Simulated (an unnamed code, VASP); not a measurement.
**BaS in VASP and in the unnamed code**

```xyz
2
Lattice="0.0000 3.1938 3.1938 3.1938 0.0000 3.1938 3.1938 3.1938 0.0000" Properties=species:S:1:pos:R:3 pbc="T T T"
Ba    0.0000    0.0000    0.0000
S     3.1938    3.1938    3.1938
```

Alike in both runs: task relaxation of cell and atoms; functional RPBE; dispersion D3(BJ); k mesh 7 × 7 × 7; occupations fermi-dirac, width 0.05 eV; no spin polarisation.

|  | VASP | unnamed code |
| --- | --- | --- |
| version | VASP 6.6.1 | unnamed code |
| potentials or method | VASP PAW PBE potentials, release 64 (Ba_sv, S) | unnamed-code PAW |
| plane-wave cutoff (eV) | 600 | 420 |
| valence electrons in the cell | 16 | 16 |

The unnamed code gave:

- relaxed volume (Å³/atom): 25.97
- relaxed cell length with the largest relative difference (Å): 4.188

Task: Estimate VASP's values.

Result: Relaxed volume (Å³/atom): 26.41; relaxed cell length with the largest relative difference (Å): 4.212.

VASP's potentials were made for PBE, not for RPBE.

Neither program's run includes spin-orbit coupling. Noted on VASP's run: the volume moved by over 15 %. Noted on the unnamed code's run: the volume moved by over 15 %; odd divisions of the mesh miss points on the zone boundary, where band edges often lie, so the gap on the mesh can be too wide; the plane-wave basis is chosen anew once the cell has moved, so the energies of steps on either side of that aren't comparable.

How long it took:

- unnamed code: 3.1 s of wall time on 2 threads of an Intel Xeon Platinum 8488C (Sapphire Rapids), started by `dft run input.yaml --threads 2 --pin off --max-ram 5632MiB --backend cpu --events-out ev --progress --plain --runs-dir out`.

Each run was timed once on a shared host, so it is rough. The unnamed code's time covers its whole relaxation, of 6 steps. The unnamed code was a development build.
